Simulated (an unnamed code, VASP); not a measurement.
**BP: VASP beside the unnamed code**

INCAR

```
  ALGO = Normal
  EDIFF = 1E-6
  ENCUT = 520
  GGA = PE
  ISIF = 2
  ISMEAR = -1
  LASPH = True
  LCHARG = False
  LREAL = False
  LWAVE = False
  NBANDS = 11
  NELM = 100
  PREC = Accurate
  SIGMA = 0.02
```

Contents of KPOINTS:

```
k-points
0
Gamma
  10 10 10
```

Contents of POSCAR:

```
BP
1.0
    0.0756105228      2.3439262068      2.3439262068
    2.3439262068      0.0756105228      2.3439262068
    2.3439262068      2.3439262068      0.0756105228
B P
1 1
Direct
    0.0007084721      0.0007084721      0.0007084721
    0.2492915279      0.2492915279      0.2492915279
```

Input for the unnamed code:

```yaml
crystal:
  lattice:
    - [0.0756105228, 2.3439262068, 2.3439262068]
    - [2.3439262068, 0.0756105228, 2.3439262068]
    - [2.3439262068, 2.3439262068, 0.0756105228]
  atoms:
    - { symbol: B, position: [0.0007084721, 0.0007084721, 0.0007084721] }
    - { symbol: P, position: [0.2492915279, 0.2492915279, 0.2492915279] }
kpoints:
  mp_grid: { grid: [10, 10, 10] }
  band_path:
    path:
      - [0.0, 0.0, 0.0]
      - [-0.5, -0.5, 0.0]
      - [-0.375, -0.375, 0.25]
      - [-0.375, 0.0, 0.375]
      - [0.0, 0.0, 0.5]
      - [-0.5, -0.25, 0.25]
      - [-0.002604, 0.4375, 0.4375]
    npoints: 1
hamiltonian:
  xc: pbe
scf:
  occupations: { method: fermi_dirac, width: 0.02 }
  n_extra_bands: 4
output:
  forces: true
  stress: true
  eigenvalues: true
```

Change from the starting cell: shear_111 strain +5.0%.

Alike in both runs: task single point; functional PBE; k mesh 10 × 10 × 10; occupations fermi-dirac, width 0.02 eV; no spin polarisation.

|  | VASP | unnamed code |
| --- | --- | --- |
| version | VASP 6.6.1 | unnamed code |
| potentials or method | VASP PAW PBE potentials, release 64 (B, P) | plane waves, PAW |
| plane-wave cutoff (eV) | 520 | 420 |
| valence electrons in the cell | 8 | 8 |

```tsv
	VASP	unnamed code	unnamed code less VASP
gap on the k mesh at the Fermi level (eV)	1.13	1.14	+0.005
pressure (GPa)	-6.0	-5.8	+0.19
traceless stress, the component that is largest in VASP (GPa)	-5.53	-5.52	+0.010
rms of the force components (eV/Å)	0.019	0.021	+0.0016
```

Atom by atom the forces differ by 0.002 eV/Å (rms over components). With one functional, cell and mesh, what is left measures potentials, basis and numerics.

How long it took:

- unnamed code: 3.1 s of wall time on 4 threads of an Intel Xeon at 2.5 GHz (Skylake/Cascade Lake), started by `dft run input.yaml --threads 4 --pin off --max-ram 4608MiB --backend cpu --events-out ev --progress --plain --runs-dir out`.

Each time is that of a single run on a shared host, so it is rough. A run may also have computed things that aren't shown. The unnamed code was a development build. These times show the scale of the cost.
